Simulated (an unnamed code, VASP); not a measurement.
# One calculation of Zn, two programs

```
Zn
1.0
     3.32130    0.00000    0.00085
     0.00000    5.25967    0.00000
    -1.65328    0.00000    2.92842
Zn
2
Direct
  0.62004 0.25000 0.77903
  0.37996 0.75000 0.22097
```

Alike in both runs: task single point; functional PBE; k mesh 6 × 4 × 6; occupations gaussian, width 0.1 eV; no spin polarisation.

|  | VASP | unnamed code |
| --- | --- | --- |
| version | VASP 6.6.1 | unnamed code |
| potentials or method | VASP PAW PBE potentials, release 64 (Zn) | scalar-relativistic, plane waves, PAW |
| plane-wave cutoff (eV) | 520 | 420 |
| valence electrons in the cell | 24 | 24 |

|  | VASP | unnamed code | unnamed code less VASP |
| --- | --- | --- | --- |
| gap on the k mesh at the Fermi level (eV) | none | none | - |
| pressure (GPa) | -6.3 | -6.3 | 0.00 |
| traceless stress, the component that is largest in VASP (GPa) | -0.49 | -0.49 | +0.003 |
| rms of the force components (eV/Å) | 0.029 | 0.030 | +0.0009 |

Atom by atom the forces differ by 0.001 eV/Å (rms over components). A gap of «none» marks a metal or a gap that the smearing closes. The functional is the same, so the differences come from potentials, cutoffs and numerics.

The k mesh is coarse, so the values compare programs but aren't converged.

Run times:

- unnamed code: 1.4 s of wall time on 1 thread (processor not recorded), started by `dft run input.yaml --threads 1 --pin off --max-ram 1331MiB --backend cpu --events-out ev --progress --plain --runs-dir out`.

Each time is that of a single run on a host shared with other jobs, which can slow it. A time includes anything else that the run computed. The unnamed code was a development build. These times show the scale of the cost.
